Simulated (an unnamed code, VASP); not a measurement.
# MnO: VASP beside the unnamed code

The input INCAR:

```
SYSTEM = MnO
  ALGO = Normal
  EDIFF = 1E-7
  EDIFFG = -0.01
  ENCUT = 600
  GGA = VW
  IBRION = 2
  ISIF = 3
  ISMEAR = -1
  ISPIN = 2
  LASPH = .True.
  LCHARG = .False.
  LMAXMIX = 4
  LORBIT = 11
  LREAL = .False.
  LWAVE = .False.
  MAGMOM = 4 0
  NELM = 150
  NSW = 60
  PREC = Accurate
  SIGMA = 0.05
```

Contents of KPOINTS:

```
k-points
0
Gamma
  10 10 10
  0 0 0
```

File POSCAR:

```
MnO
1.0
    0.0000000000      2.2239077028      2.2239077028
    2.2239077028      0.0000000000      2.2239077028
    2.2239077028      2.2239077028      0.0000000000
Mn O
1 1
Direct
    0.0000000000      0.0000000000      0.0000000000
    0.5000000000      0.5000000000      0.5000000000
```

File input.yaml:

```yaml
crystal:
  lattice:
    - [0.0, 2.2239077028, 2.2239077028]
    - [2.2239077028, 0.0, 2.2239077028]
    - [2.2239077028, 2.2239077028, 0.0]
  atoms:
    - { symbol: Mn, position: [0.0, 0.0, 0.0], spin: 4.0 }
    - { symbol: O, position: [0.5, 0.5, 0.5] }
hamiltonian:
  xc: { exchange: slater, correlation: vwn5 }
  pseudopotentials: { kind: paw }
magnetization:
  spin_polarized: true
kpoints:
  mp_grid: { grid: [10, 10, 10] }
scf:
  occupations: { method: fermi_dirac, width: 0.05 }
output:
  forces: true
  stress: true
relax:
  f_tol: 0.01
  max_steps: 40
  cell: { stress_tol: 0.05 }
```

Alike in both runs: task relaxation of cell and atoms; functional SVWN5; k mesh 10 × 10 × 10; occupations fermi-dirac, width 0.05 eV; collinear spin.

|  | VASP | unnamed code |
| --- | --- | --- |
| version | VASP 6.6.1 | unnamed code |
| potentials or method | VASP PAW PBE potentials, release 64 (Mn_pv, O) | unnamed-code PAW |
| plane-wave cutoff (eV) | 600 | 420 |
| valence electrons in the cell | 19 | 21 |

```tsv
	VASP	unnamed code	unnamed code less VASP
net moment per atom (μB)	1.76	2.06	+0.309
size of the moment on the site where the two differ most (μB)	3.28	3.48	+0.203
relaxed volume (Å³/atom)	8.98	9.44	+0.458
relaxed cell length with the largest relative difference (Å)	2.940	2.989	+0.0491
```

The net moments are unlike, so the other rows may belong to different states. VASP's potentials were made for PBE, not for SVWN5. Site moments also hang on the region over which each program counts them. VASP's potentials hold 19 valence electrons a cell and the unnamed code's 21, so a difference there can come from the potentials and not from the codes.

Noted on VASP's run: the volume moved by over 15 %. Noted on the unnamed code's run: the plane-wave basis is chosen anew once the cell has moved, so the energies of steps on either side of that aren't comparable.

Cost of the runs:

|  | VASP | unnamed code |
| --- | --- | --- |
| wall time | not given | 7.6 s |
| run on | 1 core | 2 threads |
| processor | AMD EPYC 7R13 (Zen 3) | Intel Xeon Platinum 8581C (Emerald Rapids) |
| launch command | `mpirun -np 1 vasp_std > vasp.out` | `dft run input.yaml --threads 2 --pin off --max-ram 5120MiB --backend cpu --events-out ev --progress --plain --runs-dir out` |

Each run was timed once on a shared host, so it is rough. The unnamed code's time covers its whole relaxation, of 9 steps. The unnamed code was a development build. These times show the scale of the cost.
